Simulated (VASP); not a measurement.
The system is MgO.

```
CELL_PARAMETERS angstrom
0.00000 2.12450 2.12450
2.12450 0.00000 2.12450
2.12450 2.12450 0.00000
ATOMIC_POSITIONS crystal
Mg 0.00000 0.00000 0.00000
O 0.50000 0.50000 0.50000
```

| Item | Value |
| --- | --- |
| Program | VASP 6.6.1 |
| Task | relaxation of cell and atoms |
| Functional | RPBE |
| Potentials or basis | VASP PAW PBE potentials, release 64 (Mg, O) |
| Cutoff | 600 eV |
| k mesh | 8 × 8 × 8 |
| Occupations | gaussian, width 0.02 eV |
| Spin | no spin polarisation |

At the start: pressure 4.0 GPa; volume 9.59 Å³/atom.

Task: Where does the relaxation end?

Result: Over 3 steps the energy falls by 3.2 meV/atom and the volume is 9.85 Å³/atom (+2.7 %); space group Fm-3m (No. 225, to 0.1 Å) before and after.

Step by step:
```
step  energy change (eV)  largest force (eV/Å)  pressure (GPa)  volume (Å³)
   1              0.0000                0.0000            4.02        19.18
   2             -0.0059                0.0000           -1.04        19.85
   3             -0.0064                0.0000            0.00        19.70
```

Final structure:
```yaml
crystal:
  lattice:
    - [0.00000, 2.14371, 2.14371]
    - [2.14371, 0.00000, 2.14371]
    - [2.14371, 2.14371, 0.00000]
  atoms:
    - { symbol: Mg, position: [0.00000, 0.00000, 0.00000] }
    - { symbol: O, position: [0.50000, 0.50000, 0.50000] }
```

Caveat: the PAW data sets were made with another functional, which shifts forces and pressure a little.

The RPBE cell relaxation behind this (2 atoms in its input) took 20 s (wall time) on one MPI rank of Intel Xeon (Emerald Rapids). The command was `mpirun -np 1 vasp_std > vasp.out`. The host was shared with other jobs, which can slow a run.
